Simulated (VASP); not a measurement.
# CmAs (Fm-3m) in VASP: notebook, part 2 of 2

VASP 6.6.1. Earlier steps stand in the parts before.

### 3 Single point, PBE+U, collinear spin

This run uses another cell than the first one, of 26.73 Å³/atom.

INCAR reads:

```
PREC = Accurate ; ENCUT = 500
EDIFF = 1E-6 ; ISMEAR = 0
SIGMA = 0.05 ; LREAL = False
LASPH = True ; NELM = 200
ALGO = Normal ; ISIF = 2
LWAVE = False ; LCHARG = False
ISPIN = 2 ; MAGMOM = 7.49 -0.13
LORBIT = 11 ; LMAXMIX = 6
LDAU = True ; LDAUTYPE = 2
LDAUL = 3 -1 ; LDAUU = 2 0
LDAUJ = 0 0 ; LDAUPRINT = 1
GGA = PE ; NBANDS = 22
GGA_COMPAT = False
```

KPOINTS reads:

```
Automatic mesh
0
Gamma
  6 6 6
```

POSCAR reads:

```
CmAs
1.0
    0.0000000000      2.9901489588      2.9901489588
    2.9901489588      0.0000000000      2.9901489588
    2.9901489588      2.9901489588      0.0000000000
Cm As
1 1
Direct
    0.5000000000      0.5000000000      0.5000000000
    0.0000000000      0.0000000000      0.0000000000
```

Potentials or basis: VASP PAW PBE potentials, release 64 (Cm, As).

The run is started by

```console
> cat potpaw_PBE.64/Cm/POTCAR potpaw_PBE.64/As/POTCAR > POTCAR
> mpirun -np 1 vasp_std > vasp.out
```

OUTCAR:

```text
PREC = Accurate
   ENCUT = 500
   EDIFF = 1E-6
   ISMEAR = 0
   LREAL = False
   LASPH = True
   NELM = 200
   ISIF = 2
   ISPIN = 2
   LORBIT = 11
   GGA = PE

 ion  position               nearest neighbor table
   1  0.500  0.500  0.500-   2 2.99   2 2.99   2 2.99   2 2.99   2 2.99   2 2.99
   2  0.000  0.000  0.000-   1 2.99   1 2.99   1 2.99   1 2.99   1 2.99   1 2.99

  LATTYP: Found a face centered cubic cell.
 ALAT       =     5.9802979176

  Lattice vectors:

 A1 = (   0.0000000000,   2.9901489588,   2.9901489588)
 A2 = (   2.9901489588,   0.0000000000,   2.9901489588)
 A3 = (   2.9901489588,   2.9901489588,   0.0000000000)

Analysis of symmetry for initial positions (statically):
=====================================================================
 Subroutine PRICEL returns:
 Original cell was already a primitive cell.

 Routine SETGRP: Setting up the symmetry group for a
 face centered cubic supercell.

 Subroutine GETGRP returns: Found 48 space group operations
 (whereof 48 operations were pure point group operations)
 out of a pool of 48 trial point group operations.

The static configuration has the point symmetry O_h .

Analysis of symmetry for dynamics (positions and initial velocities):
=====================================================================
 Subroutine PRICEL returns:
 Original cell was already a primitive cell.

 Routine SETGRP: Setting up the symmetry group for a
 face centered cubic supercell.

 Subroutine GETGRP returns: Found 48 space group operations
 (whereof 48 operations were pure point group operations)
 out of a pool of 48 trial point group operations.

The dynamic configuration has the point symmetry O_h .

Analysis of structural, dynamic, and magnetic symmetry:
=====================================================================
 Subroutine PRICEL returns:
[... 187 lines left out ...]
  ext. energy  EPLUGINS =         0.00000000
  ---------------------------------------------------
  free energy    TOTEN  =       -24.79568981 eV

  energy without entropy =      -24.79470717  energy(sigma->0) =      -24.79519849

 E-fermi :   6.9885     XC(G=0): -10.3401

 val. band max:        6.9095280353   @ k =   0.5000   0.5000   0.0000
 cond. band min:       6.9960159804   @ k =   0.1667   0.1667   0.0000
 fundamental gap:      0.0864879451
 Fermi energy:         6.9884777153

 spin component 1

 k-point     1 :       0.0000    0.0000    0.0000
  band No.  band energies     occupation
      1     -44.9417      1.00000
      2     -14.6354      1.00000
      3     -14.6354      1.00000
      4     -14.6354      1.00000
      5      -3.8857      1.00000
      6       3.0768      1.00000
[... 389 lines left out ...]
     21      13.8804      0.00000
     22      16.5134      0.00000
 Fermi energy:         6.9884777153

 spin component 2

 k-point     1 :       0.0000    0.0000    0.0000
  band No.  band energies     occupation
      1     -41.1733      1.00000
      2     -11.8806      1.00000
      3     -11.8806      1.00000
      4     -11.8806      1.00000
      5      -3.8647      1.00000
      6       6.6515      1.00000
[... 389 lines left out ...]
     21      14.8185      0.00000
     22      17.3524      0.00000

------------------------ aborting loop because EDIFF is reached ----------------------------------------

  FORCE on cell =-STRESS in cart. coord.  units (eV):
  Direction    XX          YY          ZZ          XY          YZ          ZX
  --------------------------------------------------------------------------------------
  -------------------------------------------------------------------------------------
  Total       -0.2162112     -0.2162112     -0.2162112      0.0000000      0.0000000      0.0000000
  in kB       -6.4785857     -6.4785857     -6.4785857      0.0000000      0.0000000      0.0000000
  external PRESSURE =      -6.4785857 kB  Pullay stress =       0.0000000 kB

 VOLUME and BASIS-vectors are now :
 -----------------------------------------------------------------------------
  energy-cutoff  :      500.00
  volume of cell :       53.47
      direct lattice vectors                 reciprocal lattice vectors
     0.000000000  2.990148959  2.990148959    -0.167215750  0.167215750  0.167215750
     2.990148959  0.000000000  2.990148959     0.167215750 -0.167215750  0.167215750
     2.990148959  2.990148959  0.000000000     0.167215750  0.167215750 -0.167215750

 POSITION                                       TOTAL-FORCE (eV/Angst)
 -----------------------------------------------------------------------------------
      2.99015      2.99015      2.99015        -0.000000      0.000000     -0.000000
      0.00000      0.00000      0.00000         0.000000     -0.000000      0.000000
 -----------------------------------------------------------------------------------
    total drift:                               -0.000000     -0.000000      0.000000

  FREE ENERGIE OF THE ION-ELECTRON SYSTEM (eV)
  ---------------------------------------------------
  free  energy   TOTEN  =       -24.7956898061 eV

  energy  without entropy=      -24.7947071698  energy(sigma->0) =      -24.79519849

 total charge

# of ion       s       p       d       f       tot
--------------------------------------------------
    1        2.152   6.254   0.701   6.979  16.086
    2        1.207   1.629   0.015   0.000   2.851
--------------------------------------------------
tot          3.359   7.883   0.716   6.979  18.937

 magnetization (x)

# of ion       s       p       d       f       tot
--------------------------------------------------
    1        0.020  -0.110   0.149   6.775   6.834
    2       -0.011  -0.101   0.006   0.000  -0.105
--------------------------------------------------
tot          0.010  -0.211   0.155   6.775   6.729
```

stdout:

```text
POSCAR found type information on POSCAR CmAs
 POSCAR found :  2 types and       2 ions
 scaLAPACK will be used
 LDA part: xc-table for (Slater+PW92), standard interpolation
 POSCAR, INCAR and KPOINTS ok, starting setup
 FFT: planning ... GRIDC
 FFT: planning ... GRID_SOFT
 FFT: planning ... GRID
 WAVECAR not read
 entering main loop
```

Wall time 2.6 min (1 thread of Intel Xeon 8259CL, shared host); peak memory 0.23 GiB.

What came out:

| Quantity | Value |
| --- | --- |
| Free energy | -24.7957 eV |
| Pressure | -0.6 GPa |
| Band gap on the k mesh | zero (filled and empty bands overlap) |
| Net moment | 6.99 μB per cell |
| Site moments | Cm +6.83; As -0.10 μB |
| Valence electrons inside the program's atomic spheres | Cm 16.09; As 2.85 |

Levels at points of the mesh, in eV from the Fermi level:
Spin up:
| k point | band 12 | band 13 | band 14 | band 15 | band 16 | band 17 | band 18 | band 19 |
| --- | --- | --- | --- | --- | --- | --- | --- | --- |
| (0.00, 0.00, 0.00) | -3.53 | 1.02 | 1.02 | 1.02 | 1.13 | 1.13 | 1.13 | 2.08 |
| (0.50, 0.00, 0.00) | -3.53 | -3.51 | -2.16 | -2.16 | 3.78 | 3.78 | 3.83 | 4.03 |
| (0.50, 0.50, 0.00) | -3.57 | -2.17 | -0.76 | -0.08 | -0.08 | 2.74 | 3.30 | 4.76 |
Spin down:
```csv
k point,band 4,band 5,band 6,band 7,band 8,band 9,band 10,band 11,band 12,band 13
"(0.00, 0.00, 0.00)",-18.87,-10.85,-0.34,-0.34,-0.34,1.88,2.08,2.08,2.08,2.39
"(0.50, 0.00, 0.00)",-18.90,-9.20,-4.24,-1.89,-1.89,1.71,1.99,1.99,2.22,2.22
"(0.50, 0.50, 0.00)",-18.99,-10.02,-1.86,-0.72,-0.72,0.01,2.10,2.10,2.19,2.19
```

Eigenvalues of the final occupation matrices:
```csv
site,spin,trace,eigenvalues
site 1 f,1,6.89,0.98 0.98 0.98 0.99 0.99 0.99 0.99
site 1 f,2,0.10,0.00 0.01 0.01 0.01 0.03 0.03 0.03
```

Caveat: the magnetic or orbital state may not be the lowest; spin-orbit coupling is left out, which moves the levels of the heavy elements; the U is typed as a test and isn't derived for this compound.

### 4 Single point, PBE+U, collinear spin (27.15 Å³/atom)

This run uses another cell than the first one, of 27.15 Å³/atom.

INCAR reads:

```
  PREC = Accurate
  ENCUT = 500
  EDIFF = 1E-6
  ISMEAR = 0
  SIGMA = 0.05
  LREAL = F
  LASPH = T
  NELM = 200
  ALGO = Normal
  ISIF = 2
  LWAVE = F
  LCHARG = F
  ISPIN = 2
  MAGMOM = 7.5 -0.13
  LORBIT = 11
  LMAXMIX = 6
  LDAU = T
  LDAUTYPE = 2
  LDAUL = 3 -1
  LDAUU = 2 0
  LDAUJ = 0 0
  LDAUPRINT = 1
  GGA = PE
  NBANDS = 22
  GGA_COMPAT = F
```

KPOINTS reads:

```
regular mesh
0
Gamma
  6 6 6
```

POSCAR reads:

```
CmAs
1.0
    0.0000000000      3.0056223315      3.0056223315
    3.0056223315      0.0000000000      3.0056223315
    3.0056223315      3.0056223315      0.0000000000
Cm As
1 1
Direct
    0.5000000000      0.5000000000      0.5000000000
    0.0000000000      0.0000000000      0.0000000000
```

The run is started by

```console
> cat potpaw_PBE.64/Cm/POTCAR potpaw_PBE.64/As/POTCAR > POTCAR
> mpirun -np 1 vasp_std > vasp.out
```

Run time: 2.6 min. Hardware: 1 thread of Intel Xeon 8259CL, shared host; peak memory 0.23 GiB.

Results (log left out):

- Free energy: -24.7884 eV
- Pressure: -2.1 GPa
- Band gap on the k mesh: zero (filled and empty bands overlap)
- Net moment: 7.00 μB per cell
- Site moments: Cm +6.84; As -0.10 μB
- Valence electrons inside the program's atomic spheres: Cm 16.07; As 2.84

Levels at points of the mesh, in eV from the Fermi level:
Spin up:
```csv
k point,band 11,band 12,band 13,band 14,band 15,band 16,band 17,band 18,band 19,band 20
"(0.00, 0.00, 0.00)",-3.57,-3.57,0.98,0.98,0.98,1.14,1.14,1.14,2.07,2.07
"(0.50, 0.00, 0.00)",-3.61,-3.56,-3.54,-2.12,-2.12,3.74,3.74,3.78,3.98,7.69
"(0.50, 0.50, 0.00)",-3.64,-3.60,-2.16,-0.71,-0.10,-0.10,2.66,3.27,4.70,4.70
```
Spin down:
```csv
k point,band 5,band 6,band 7,band 8,band 9,band 10,band 11,band 12
"(0.00, 0.00, 0.00)",-10.79,-0.32,-0.32,-0.32,1.87,2.10,2.10,2.10
"(0.50, 0.00, 0.00)",-9.20,-4.18,-1.85,-1.85,1.71,1.97,1.97,2.20
"(0.50, 0.50, 0.00)",-9.97,-1.86,-0.71,-0.71,0.06,2.09,2.09,2.17
```

Eigenvalues of the final occupation matrices:
```tsv
site	spin	trace	eigenvalues
site 1 f	1	6.89	0.98 0.98 0.98 0.99 0.99 0.99 0.99
site 1 f	2	0.10	0.00 0.01 0.01 0.01 0.03 0.03 0.03
```

Caveat: the magnetic or orbital state may not be the lowest; spin-orbit coupling is left out, which moves the levels of the heavy elements; the U is typed as a test and isn't derived for this compound.

### 5 Single point, PBE+U, collinear spin

This run uses another cell than the first one, of 27.26 Å³/atom.

INCAR reads:

```
SYSTEM = CmAs
PREC = Accurate ; ENCUT = 500
EDIFF = 1E-6 ; ISMEAR = 0
SIGMA = 0.05 ; LREAL = .False.
LASPH = .True. ; NELM = 200
ALGO = Normal ; ISIF = 2
LWAVE = .False. ; LCHARG = .False.
ISPIN = 2 ; MAGMOM = 7.5 -0.13
LORBIT = 11 ; LMAXMIX = 6
LDAU = .True. ; LDAUTYPE = 2
LDAUL = 3 -1 ; LDAUU = 2 0
LDAUJ = 0 0 ; LDAUPRINT = 1
GGA = PE ; NBANDS = 22
GGA_COMPAT = .False.
```

KPOINTS reads:

```
Automatic mesh
0
Gamma
  6 6 6
  0 0 0
```

POSCAR reads:

```
CmAs
1.0
    0.0000000000      3.0095660545      3.0095660545
    3.0095660545      0.0000000000      3.0095660545
    3.0095660545      3.0095660545      0.0000000000
Cm As
1 1
Direct
    0.5000000000      0.5000000000      0.5000000000
    0.0000000000      0.0000000000      0.0000000000
```

The run is started by

```console
> cat potpaw_PBE.64/Cm/POTCAR potpaw_PBE.64/As/POTCAR > POTCAR
> mpirun -np 1 vasp_std > vasp.out
```

Wall time 2.6 min (1 thread of Intel Xeon 8259CL, shared host); peak memory 0.23 GiB.

Results (log left out):

- Free energy: -24.7858 eV
- Pressure: -2.3 GPa
- Band gap on the k mesh: zero (filled and empty bands overlap)
- Net moment: 7.00 μB per cell
- Site moments: Cm +6.84; As -0.10 μB
- Valence electrons inside the program's atomic spheres: Cm 16.06; As 2.84

Levels at points of the mesh, in eV from the Fermi level:
Spin up:
```tsv
k point	band 11	band 12	band 13	band 14	band 15	band 16	band 17	band 18	band 19	band 20
(0.00, 0.00, 0.00)	-3.57	-3.57	0.97	0.97	0.97	1.14	1.14	1.14	2.07	2.07
(0.50, 0.00, 0.00)	-3.62	-3.57	-3.55	-2.11	-2.11	3.73	3.73	3.76	3.97	7.68
(0.50, 0.50, 0.00)	-3.65	-3.61	-2.16	-0.70	-0.11	-0.11	2.64	3.26	4.68	4.68
```
Spin down:
| k point | band 4 | band 5 | band 6 | band 7 | band 8 | band 9 | band 10 | band 11 | band 12 | band 13 |
| --- | --- | --- | --- | --- | --- | --- | --- | --- | --- | --- |
| (0.00, 0.00, 0.00) | -18.90 | -10.77 | -0.32 | -0.32 | -0.32 | 1.86 | 2.10 | 2.10 | 2.10 | 2.36 |
| (0.50, 0.00, 0.00) | -18.93 | -9.20 | -4.16 | -1.83 | -1.83 | 1.71 | 1.97 | 1.97 | 2.19 | 2.19 |
| (0.50, 0.50, 0.00) | -19.02 | -9.96 | -1.86 | -0.71 | -0.71 | 0.07 | 2.08 | 2.08 | 2.16 | 2.16 |

Eigenvalues of the final occupation matrices:
```tsv
site	spin	trace	eigenvalues
site 1 f	1	6.89	0.98 0.98 0.98 0.99 0.99 0.99 0.99
site 1 f	2	0.10	0.00 0.01 0.01 0.01 0.03 0.03 0.03
```

Caveat: the magnetic or orbital state may not be the lowest; spin-orbit coupling is left out, which moves the levels of the heavy elements; the U is typed as a test and isn't derived for this compound.

### 6 Single point, PBE+U, collinear spin

This run uses another cell than the first one, of 27.74 Å³/atom.

INCAR reads:

```
SYSTEM = CmAs
ALGO = Normal ; EDIFF = 1E-6
ENCUT = 500 ; GGA = PE
GGA_COMPAT = .FALSE. ; ISIF = 2
ISMEAR = 0 ; ISPIN = 2
LASPH = .TRUE. ; LCHARG = .TRUE.
LDAU = .TRUE. ; LDAUJ = 0 0
LDAUL = 3 -1 ; LDAUPRINT = 1
LDAUTYPE = 2 ; LDAUU = 2 0
LELF = .TRUE. ; LMAXMIX = 6
LORBIT = 11 ; LREAL = .FALSE.
LVHAR = .TRUE. ; LWAVE = .FALSE.
MAGMOM = 7 0 ; NBANDS = 22
NELM = 200 ; PREC = Accurate
SIGMA = 0.05
```

KPOINTS reads:

```
k-points
0
G
  6 6 6
  0 0 0
```

POSCAR reads:

```
CmAs
1.0
    0.0000000000      3.0271692020      3.0271692020
    3.0271692020      0.0000000000      3.0271692020
    3.0271692020      3.0271692020      0.0000000000
Cm As
1 1
Direct
    0.5000000000      0.5000000000      0.5000000000
    0.0000000000      0.0000000000      0.0000000000
```

Potentials or basis: VASP PAW PBE potentials, release 64 (Cm, As).

The run is started by

```console
> cat potpaw_PBE.64/Cm/POTCAR potpaw_PBE.64/As/POTCAR > POTCAR
> mpirun -np 1 vasp_std > vasp.out
```

It took 2.7 min on 1 thread of Intel Xeon 8259CL, shared host; peak memory 0.24 GiB.

The run converged. Its results:

```
Free energy                                           : -24.7698 eV
Pressure                                              : -3.2 GPa
Band gap on the k mesh                                : zero (filled and empty bands overlap)
Net moment                                            : 7.00 μB per cell
Site moments                                          : Cm +6.84; As -0.10 μB
Valence electrons inside the program's atomic spheres : Cm 16.04; As 2.83
```

Levels at points of the mesh, in eV from the Fermi level:
Spin up:
```tsv
k point	band 12	band 13	band 14	band 15	band 16	band 17	band 18	band 19
(0.00, 0.00, 0.00)	-3.61	0.94	0.94	0.94	1.17	1.17	1.17	2.07
(0.50, 0.00, 0.00)	-3.61	-3.59	-2.05	-2.05	3.68	3.68	3.71	3.93
(0.50, 0.50, 0.00)	-3.64	-2.14	-0.64	-0.13	-0.13	2.56	3.22	4.61
```
Spin down:
| k point | band 6 | band 7 | band 8 | band 9 | band 10 | band 11 |
| --- | --- | --- | --- | --- | --- | --- |
| (0.00, 0.00, 0.00) | -0.31 | -0.31 | -0.31 | 1.85 | 2.12 | 2.12 |
| (0.50, 0.00, 0.00) | -4.09 | -1.79 | -1.79 | 1.70 | 1.95 | 1.95 |
| (0.50, 0.50, 0.00) | -1.86 | -0.71 | -0.71 | 0.13 | 2.05 | 2.05 |

Eigenvalues of the final occupation matrices:
| site | spin | trace | eigenvalues |
| --- | --- | --- | --- |
| site 1 f | 1 | 6.90 | 0.98 0.98 0.98 0.99 0.99 0.99 0.99 |
| site 1 f | 2 | 0.10 | 0.00 0.01 0.01 0.01 0.02 0.02 0.02 |

Caveat: the magnetic or orbital state may not be the lowest; the cell stands under tension; spin-orbit coupling is left out, which moves the levels of the heavy elements; the U is typed as a test and isn't derived for this compound.

### 7 The runs side by side

| cell | gap on the mesh (eV) | pressure (GPa) | moment (μB) |
| --- | --- | --- | --- |
| a = 4.201 Å, angles 60.0°, 2 atoms | none | 0.3 | 6.97 |
| a = 4.229 Å, angles 60.0°, 2 atoms | none | -0.6 | 6.99 |
| a = 4.251 Å, angles 60.0°, 2 atoms | none | -2.1 | 7.00 |
| a = 4.256 Å, angles 60.0°, 2 atoms | none | -2.3 | 7.00 |
| a = 4.281 Å, angles 60.0°, 2 atoms | none | -3.2 | 7.00 |

Alike in all rows: task single point; level PBE+U; potentials or basis VASP PAW PBE potentials, release 64 (Cm, As); spin collinear; Cm f U = 2.0 eV; k mesh 6 × 6 × 6; cutoff (eV) 500; smearing gaussian 0.05 eV.

Caveats: the magnetic or orbital state may not be the lowest; spin-orbit coupling is left out, which moves the levels of the heavy elements; the U is typed as a test and isn't derived for this compound; the cell stands under tension (at least some runs).

Absolute energies hang on the potentials; compare differences alone.

The gap in the log of VASP goes by the Fermi energy; the results here count the filled bands.